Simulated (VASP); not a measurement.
Write the native input for VASP 6.6.1 that does the following.

* Task: electric field gradients
* Functional: PBEsol
* Potentials or basis: VASP PAW PBE potentials, release 64 (Sb)
* Cutoff: 400 eV
* k mesh: 3 × 3 × 3
* Occupations: fermi-dirac, width 0.05 eV
* Spin: no spin polarisation
* Dipole correction: no
* Further INCAR settings: ALGO = Normal; EDIFF = 1e-08; NBANDS = 12

The structure of Sb lies in POSCAR:

```
Sb
1.0
    2.1542000000      1.2437279499      3.7580000000
   -2.1542000000      1.2437279499      3.7580000000
    0.0000000000     -2.4874558998      3.7580000000
Sb
2
Direct
    0.2334900000      0.2334900000      0.2334900000
    0.7665100000      0.7665100000      0.7665100000
```

One way to write it, as run:

INCAR

```
SYSTEM = Sb
PREC     = Accurate       ! precision mode
ENCUT    = 400            ! plane-wave cutoff, eV
EDIFF    = 1E-8           ! SCF threshold, eV
ISMEAR   = -1             ! smearing method
SIGMA    = 0.05           ! smearing width, eV
LREAL    = .False.        ! projectors in reciprocal space
LASPH    = .True.         ! aspherical terms in the spheres
NELM     = 120            ! most SCF steps
ALGO     = Normal         ! electronic algorithm
ISIF     = 2              ! what is computed and relaxed
LWAVE    = .False.        ! write WAVECAR
LCHARG   = .False.        ! write CHGCAR
GGA      = PS             ! functional
LEFG     = .True.       
NBANDS   = 12             ! bands
GGA_COMPAT= .False.
```

KPOINTS

```
regular mesh
0
Gamma
  3 3 3
  0 0 0
```

Potentials or basis: VASP PAW PBE potentials, release 64 (Sb).

The run is started by

```bash
$ cat potpaw_PBE.64/Sb/POTCAR > POTCAR
$ mpirun -np 1 vasp_std > vasp.out
```

Results of the run:

```
Pressure                                : 1.0 GPa
Largest force                           : 0.138 eV/Å
Band gap on the k mesh                  : 1.30 eV (least direct gap 1.34 eV)
Largest electric field gradient by atom : Sb -25.8 V/Å²
```

Caveat: the k points lie up to 0.59 Å⁻¹ apart; without QUAD_EFG the Cq values of the log hold for a quadrupole moment of 1 mb, not for the nuclei; the PAW data sets were made with another functional, which shifts forces and pressure a little; spin-orbit coupling is left out, which moves the levels of the heavy elements.

It took 6.4 s on 1 thread of Intel Xeon 8481C, with other jobs on the host, peak memory 0.16 GiB.
